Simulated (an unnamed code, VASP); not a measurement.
**One calculation of TiPt3, two programs**

```
Ti Pt
1.0
     5.58358    0.00000    0.00000
    -2.79179    4.83552    0.00000
     0.00000    0.00000   26.39743
Ti Pt
6 18
Cartesian
  2.7918 1.6118 7.5000
  0.0000 3.2237 9.7795
  0.0000 0.0000 12.0590
  2.7918 1.6118 14.3385
  0.0000 3.2237 16.6179
  0.0000 0.0000 18.8974
  -1.3959 4.0296 7.5000
  0.0000 1.6118 7.5000
  1.3959 4.0296 7.5000
  4.1877 0.8059 9.7795
  2.7918 3.2237 9.7795
  1.3959 0.8059 9.7795
  1.3959 2.4178 12.0590
  2.7918 0.0000 12.0590
  -1.3959 2.4178 12.0590
  -1.3959 4.0296 14.3385
  0.0000 1.6118 14.3385
  1.3959 4.0296 14.3385
  4.1877 0.8059 16.6179
  2.7918 3.2237 16.6179
  1.3959 0.8059 16.6179
  1.3959 2.4178 18.8974
  2.7918 0.0000 18.8974
  -1.3959 2.4178 18.8974
```

Alike in both runs: task single point; functional PBE; k mesh 9 × 9 × 1; occupations gaussian, width 0.1 eV; no spin polarisation.

|  | VASP | unnamed code |
| --- | --- | --- |
| version | VASP 6.6.1 | unnamed code |
| potentials or method | VASP PAW PBE potentials, release 64 (Ti_sv, Pt) | scalar-relativistic, plane waves, PAW |
| plane-wave cutoff (eV) | 520 | 420 |
| valence electrons in the cell | 252 | 396 |

VASP gave:

- gap on the k mesh at the Fermi level (eV): none
- rms of the force components (eV/Å): 0.347

Q: Estimate the unnamed code's values.

A: gap on the k mesh at the Fermi level (eV): none; rms of the force components (eV/Å): 0.349.

A gap of «none» marks a metal or a gap that the smearing closes. VASP's potentials hold 252 valence electrons a cell and the unnamed code's 396, so a difference there can come from the potentials and not from the codes. The unnamed code's warnings: xc potential rough in thin density.

Neither program's run includes spin-orbit coupling.

Cost of the runs:

- unnamed code: 221 s of wall time on 4 threads of an AMD EPYC (Zen 3), started by `dft run input.yaml --threads 4 --pin off --max-ram 10240MiB --backend cpu --events-out ev --progress --plain --runs-dir out`.

Each time is that of a single run on a shared host, so it is rough. A time includes anything else that the run computed. The unnamed code was a development build.
